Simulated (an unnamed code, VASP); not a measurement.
# CsBe3Ag: VASP beside the unnamed code

File INCAR:

```
SYSTEM = CsBe3Ag
PREC     = Accurate       ! precision mode
ENCUT    = 600            ! plane-wave cutoff, eV
EDIFF    = 1E-6           ! SCF threshold, eV
ISMEAR   = 0              ! smearing method
SIGMA    = 0.1            ! smearing width, eV
LREAL    = .False.        ! projectors in reciprocal space
LASPH    = .True.         ! aspherical terms in the spheres
NELM     = 60             ! most SCF steps
ALGO     = Normal         ! electronic algorithm
ISIF     = 3              ! what is computed and relaxed
LWAVE    = .False.        ! write WAVECAR
LCHARG   = .False.        ! write CHGCAR
GGA      = PE             ! functional
IBRION   = 2              ! ionic algorithm
NSW      = 90             ! ionic steps
EDIFFG   = -0.04          ! ionic threshold
```

The input KPOINTS:

```
Automatic mesh
0
Gamma
  4 4 4
  0 0 0
```

The input POSCAR:

```
CsBe3Ag
1.0
    4.0807238000      0.0000000000      0.0000000000
    0.0000000000      4.0807238000      0.0000000000
    0.0000000000      0.0000000000      5.4978145400
Cs Be Ag
1 3 1
Direct
    0.5000000000      0.5000000000      0.7217770800
    0.5000000000      0.0000000000      0.2377544000
    0.0000000000      0.5000000000      0.2377544000
    0.0000000000      0.0000000000      0.5922929600
    0.0000000000      0.0000000000      0.0108211200
```

Input for the unnamed code:

```yaml
crystal:
  lattice:
    - [4.0807238, 0.0, 0.0]
    - [0.0, 4.0807238, 0.0]
    - [0.0, 0.0, 5.49781454]
  atoms:
    - { symbol: Cs, position: [0.5, 0.5, 0.72177708] }
    - { symbol: Be, position: [0.5, 0.0, 0.2377544] }
    - { symbol: Be, position: [0.0, 0.5, 0.2377544] }
    - { symbol: Be, position: [0.0, 0.0, 0.59229296] }
    - { symbol: Ag, position: [0.0, 0.0, 0.01082112] }
basis:
  ecutwfc: 420
kpoints:
  mp_grid: { grid: [4, 4, 4] }
hamiltonian:
  xc: pbe
scf:
  occupations: { method: gaussian, width: 0.1 }
  lower_state_search: "off"
output:
  forces: true
  stress: true
  eigenvalues: true
relax:
  adjacent_minimum: "off"
  f_tol: 0.04
  max_steps: 70
  cell: { stress_tol: 0.4 }
```

Change from the starting cell: species swapped into the CeSiPt3 type (P4mm, No. 99).

Alike in both runs: task relaxation of cell and atoms; functional PBE; k mesh 4 × 4 × 4; occupations gaussian, width 0.1 eV; no spin polarisation.

|  | VASP | unnamed code |
| --- | --- | --- |
| version | VASP 6.6.1 | unnamed code |
| potentials or method | VASP PAW PBE potentials, release 64 (Cs_sv, Be, Ag), cutoff 600 eV | scalar-relativistic, plane waves, PAW |
| valence electrons in the cell | 26 | 34 |

```tsv
	VASP	unnamed code	unnamed code less VASP
gap on the k mesh at the Fermi level, each at its own relaxed structure (eV)	none	none	-
relaxed volume (Å³/atom)	23.01	22.42	-0.583
relaxed length of the cell vector where the two differ most in proportion (Å)	3.958	3.879	-0.0792
```

A gap of «none» marks a metal or a gap that the smearing closes. VASP's potentials hold 26 valence electrons a cell and the unnamed code's 34, so a difference there can come from the potentials and not from the codes.

The k mesh is coarse, so the values compare programs but aren't converged. Spin-orbit coupling is off throughout. Noted on VASP's run: the volume moved by over 15 %.

Run times:

- unnamed code: 50 s of wall time on 1 thread of an Intel Xeon 6975P-C (Granite Rapids), started by `dft run input.yaml --threads 1 --pin off --max-ram 2560MiB --backend cpu --events-out ev --progress --plain --runs-dir out`.

Each time is that of a single run on a host shared with other jobs, which can slow it. The unnamed code's time covers its whole relaxation, of 21 steps. The unnamed code was a development build. These times show the scale of the cost.
